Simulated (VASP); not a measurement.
# C (Fm-3m) in VASP: single point with r2SCAN

Aim: the single point of C with r2SCAN.

Everything below comes from runs of VASP 6.6.1. Logs are shortened: lines on timing, memory, paths and dates and some standing lists are left out, and cuts for length are marked.

## 1. The cell of the first run

It takes space group Fm-3m (No. 225, cubic). The conventional cell has a = 3.074 Å, b = 3.074 Å, c = 3.074 Å, α = 90.00°, β = 90.00°, γ = 90.00°. Within 2.9 Å of C (site symmetry m-3m) lie 12 C at 2.17 Å.

## 2. Single point, r2SCAN

Contents of POSCAR:

```
C
1.0
    0.0000000000      1.5371280000      1.5371280000
    1.5371280000      0.0000000000      1.5371280000
    1.5371280000      1.5371280000      0.0000000000
C
1
Direct
    0.0000000000      0.0000000000      0.0000000000
```

Contents of INCAR.step1:

```
SYSTEM = C
  PREC = Accurate
  ENCUT = 660
  ISMEAR = -1
  SIGMA = 0.1
  LREAL = .FALSE.
  LASPH = .TRUE.
  NELM = 120
  NBANDS = 8
  GGA = PE
  ALGO = Normal
  EDIFF = 1E-5
  LWAVE = .TRUE.
  LCHARG = .FALSE.
  GGA_COMPAT = .FALSE.
```

Contents of INCAR.step2:

```
SYSTEM = C
  PREC = Accurate
  ENCUT = 660
  EDIFF = 1E-6
  ISMEAR = -1
  SIGMA = 0.1
  LREAL = .FALSE.
  LASPH = .TRUE.
  NELM = 120
  ALGO = Normal
  ISIF = 2
  LWAVE = .FALSE.
  LCHARG = .FALSE.
  METAGGA = R2SCAN
  LMIXTAU = .TRUE.
  NBANDS = 8
  ISTART = 1
  GGA_COMPAT = .FALSE.
```

Contents of KPOINTS:

```
Automatic mesh
0
G
  19 19 19
  0 0 0
```

Potentials or basis: VASP PAW PBE potentials, release 64 (C).

The run is started by

```sh
$ cat potpaw_PBE.64/C/POTCAR > POTCAR
$ cp INCAR.step1 INCAR
$ mpirun -np 1 vasp_std > vasp.out
$ cp INCAR.step2 INCAR
$ mpirun -np 1 vasp_std > vasp.out
```

OUTCAR:

```text
SYSTEM = C
   PREC = Accurate
   ENCUT = 660
   EDIFF = 1E-6
   ISMEAR = -1
   LREAL = .FALSE.
   LASPH = .TRUE.
   NELM = 120
   ISIF = 2
   METAGGA = R2SCAN
   ISTART = 1

 ion  position               nearest neighbor table
   1  0.000  0.000  0.000-

  LATTYP: Found a face centered cubic cell.
 ALAT       =     3.0742560000

  Lattice vectors:

 A1 = (   0.0000000000,   1.5371280000,   1.5371280000)
 A2 = (   1.5371280000,   0.0000000000,   1.5371280000)
 A3 = (   1.5371280000,   1.5371280000,   0.0000000000)

Analysis of symmetry for initial positions (statically):
=====================================================================
 Subroutine PRICEL returns:
 Original cell was already a primitive cell.

 Routine SETGRP: Setting up the symmetry group for a
 face centered cubic supercell.

 Subroutine GETGRP returns: Found 48 space group operations
 (whereof 48 operations were pure point group operations)
 out of a pool of 48 trial point group operations.

The static configuration has the point symmetry O_h .

Analysis of symmetry for dynamics (positions and initial velocities):
=====================================================================
 Subroutine PRICEL returns:
 Original cell was already a primitive cell.

 Routine SETGRP: Setting up the symmetry group for a
 face centered cubic supercell.

 Subroutine GETGRP returns: Found 48 space group operations
 (whereof 48 operations were pure point group operations)
 out of a pool of 48 trial point group operations.

The dynamic configuration has the point symmetry O_h .

 Subroutine INISYM returns: Found 48 space group operations
 (whereof 48 operations are pure point group operations),
 and found     1 'primitive' translations

----------------------------------------------------------------------------------------

                                     Primitive cell

  volume of cell :       7.2637

  direct lattice vectors                    reciprocal lattice vectors
     0.000000000  1.537128000  1.537128000    -0.325281954  0.325281954  0.325281954
     1.537128000  0.000000000  1.537128000     0.325281954 -0.325281954  0.325281954
[... 72 lines left out ...]
   NGXF,Y,Z  is equivalent  to a cutoff of  27.53, 27.53, 27.53 a.u.
 SYSTEM =  C
   PREC   = accura    normal or accurate (medium, high low for compatibility)
   ISTART =      1    job   : 0-new  1-cont  2-samecut
   ICHARG =      0    charge: 1-file 2-atom 10-const
   ISPIN  =      1    spin polarized calculation?
   LNONCOLLINEAR =      F non collinear calculations
   LSORBIT =      F    spin-orbit coupling
   LASPH  =      T    aspherical Exc in radial PAW
   ENCUT  =  660.0 eV  48.51 Ry    6.96 a.u.   4.55  4.55  4.55*2*pi/ulx,y,z
   NELM   =    120;   NELMIN=  2; NELMDL=  0     # of ELM steps
   EDIFF  = 0.1E-05   stopping-criterion for ELM
   LREAL  =      F    real-space projection
   EDIFFG = 0.1E-04   stopping-criterion for IOM
   NSW    =      0    number of steps for IOM
   IBRION =     -1    ionic relax: 0-MD 1-quasi-New 2-CG
   NFREE  =      0    steps in history (QN), initial steepest desc. (CG)
   ISIF   =      2    stress and relaxation
   ISYM   =      2    0-nonsym 1-usesym 2-fastsym
   POTIM  = 0.5000    time-step for ionic-motion
   TEBEG  =    0.0;   TEEND  =   0.0 temperature during run
   PSTRESS=    0.0 pullay stress
   NELECT =       4.0000    total number of electrons
   NUPDOWN=      -1.0000    fix difference up-down
   EMIN   =  10.00;   EMAX   =-10.00  energy-range for DOS
   EFERMI =   0.00;   METHOD = LEGACY
   ISMEAR =    -1;   SIGMA  =   0.10  broadening in eV -4-tet -1-fermi 0-gaus
   EFERMI_NEDOS =   21; number of points for ismear=-14 and -15
   IALGO  =     38    algorithm
   IMIX   =      4    mixing-type and parameters
     AMIX     =   0.40;   BMIX     =  1.00
     AMIX_MAG =   1.60;   BMIX_MAG =  1.00
  volume/ion in A,a.u.               =       7.26        49.02
  Fermi-wavevector in a.u.,A,eV,Ry     =   1.341863  2.535753 24.498595  1.800596
  Thomas-Fermi vector in A             =   2.470063
   LORBIT       =      0    0 simple, 1 ext, 2 COOP (PROOUT), +10 PAW based schemes
   METAGGA = R2SCAN    functional components
   LHFCALC =     F    Hartree Fock is set to
   AEXX    =    0.0000 exact exchange contribution
   IVDW    =     0    specifies the selected vdW correction
   LEPSILON=     F    determine dielectric tensor
   LRPA    =     F    only Hartree local field effects (RPA)
 non-spin polarized calculation
  energy-cutoff  :      660.00
  volume of cell :        7.26
 maximum number of plane-waves:       295
   NGX =  9   NGY =  9   NGZ =  9

 number of electron       4.0000000 magnetization

 Free energy of the ion-electron system (eV)
  ---------------------------------------------------
  ext. energy  EPLUGINS =         0.00000000
  ---------------------------------------------------
  free energy    TOTEN  =        -5.14050453 eV

  energy without entropy =       -5.13108149  energy(sigma->0) =       -5.13579301

 E-fermi :   7.7566     XC(G=0): -13.7433

 val. band max:        7.7314078957   @ k =  -0.4211   0.2632   0.0000
 cond. band min:       7.8124350982   @ k =  -0.2105   0.2632   0.0526
 fundamental gap:      0.0810272025
 Fermi energy:         7.7565887719

 k-point     1 :       0.0000    0.0000    0.0000
  band No.  band energies     occupation
      1     -12.2868      2.00000
      2      16.4108      0.00000
      3      16.4108      0.00000
      4      16.4108      0.00000
      5      39.1127      0.00000
      6      39.1127      0.00000
      7      39.1127      0.00000
      8      40.8607      0.00000
[... 243 lines left out ...]
 k-point    24 :      -0.2632    0.0526    0.0000
  band No.  band energies     occupation
      1      -8.8724      2.00000
      2       8.0239      0.12917
      3      14.4474      0.00000
      4      15.4843      0.00000
      5      33.7791      0.00000
      6      37.4174      0.00000
      7      38.8346      0.00000
      8      40.9763      0.00000

 [... further k-points ...]
[... 5 lines left out ...]
  --------------------------------------------------------------------------------------
  -------------------------------------------------------------------------------------
  Total        0.1354898      0.1354898      0.1354898      0.0000000      0.0000000      0.0000000
  in kB       29.8852626     29.8852626     29.8852626      0.0000000      0.0000000      0.0000000
  external PRESSURE =      29.8852626 kB  Pullay stress =       0.0000000 kB

 VOLUME and BASIS-vectors are now :
 -----------------------------------------------------------------------------
  energy-cutoff  :      660.00
  volume of cell :        7.26
      direct lattice vectors                 reciprocal lattice vectors
     0.000000000  1.537128000  1.537128000    -0.325281954  0.325281954  0.325281954
     1.537128000  0.000000000  1.537128000     0.325281954 -0.325281954  0.325281954
     1.537128000  1.537128000  0.000000000     0.325281954  0.325281954 -0.325281954

 POSITION                                       TOTAL-FORCE (eV/Angst)
 -----------------------------------------------------------------------------------
      0.00000      0.00000      0.00000         0.000000      0.000000      0.000000
 -----------------------------------------------------------------------------------
    total drift:                                0.000000     -0.000000     -0.000000

  FREE ENERGIE OF THE ION-ELECTRON SYSTEM (eV)
  ---------------------------------------------------
  free  energy   TOTEN  =        -5.1405045282 eV

  energy  without entropy=       -5.1310814868  energy(sigma->0) =       -5.13579301
```

It took 46 s on 1 thread of Intel Xeon 8481C, shared host; peak memory 0.12 GiB.

What came out:

- Free energy: -5.1405 eV
- Pressure: 3.0 GPa
- Band gap on the k mesh: zero (bands 2 and 3 overlap by 12.00 eV)

Caveat: the PAW data sets were made with another functional, which shifts forces and pressure a little.

The gap in the log of VASP goes by the Fermi energy; the results here count the filled bands.